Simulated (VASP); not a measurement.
Write the native input for VASP 6.6.1 that does the following.

* Task: single point
* Functional: PBE
* Potentials or basis: VASP PAW PBE potentials, release 64 (B, P)
* Cutoff: 420 eV
* k mesh: 12 × 12 × 1
* Occupations: gaussian, width 0.02 eV
* Spin: no spin polarisation
* Dipole correction: yes
* Further INCAR settings: ALGO = Normal; EDIFF = 1e-06; NBANDS = 11; NELMDL = -8

The structure of BP lies in POSCAR:

```
BP
1.0
    2.9730000000      0.0000000000      0.0000000000
   -1.4865000000      2.5746935255      0.0000000000
    0.0000000000      0.0000000000     28.0000000000
B P
1 1
Direct
    0.3333333333      0.6666666667      0.5127500000
    0.6666666667      0.3333333333      0.4872500000
```

These files were run (other wordings do the same):

INCAR

```
ALGO = Normal
DIPOL = 0.5 0.5 0.500
EDIFF = 1E-6
ENCUT = 420
GGA = PE
GGA_COMPAT = False
IDIPOL = 3
ISIF = 2
ISMEAR = 0
LASPH = True
LCHARG = False
LDIPOL = True
LREAL = False
LWAVE = False
NBANDS = 11
NELM = 120
NELMDL = -8
PREC = Accurate
SIGMA = 0.02
```

KPOINTS

```
k-points
0
Gamma
  12 12 1
```

Potentials or basis: VASP PAW PBE potentials, release 64 (B, P).

Command:

```bash
$ cat potpaw_PBE.64/B/POTCAR potpaw_PBE.64/P/POTCAR > POTCAR
$ mpirun -np 1 vasp_std > vasp.out
```

It gave:

```yaml
Largest_force: 2.892 eV/Å
Band_gap_on_the_k_mesh: 0.02 eV (least direct gap 0.68 eV)
```

Caveat: semilocal functionals underestimate gaps, and a narrow one can read as zero.

Run time: 40 s on 1 thread of Intel Xeon 8481C, with other jobs on the host, peak memory 0.27 GiB.
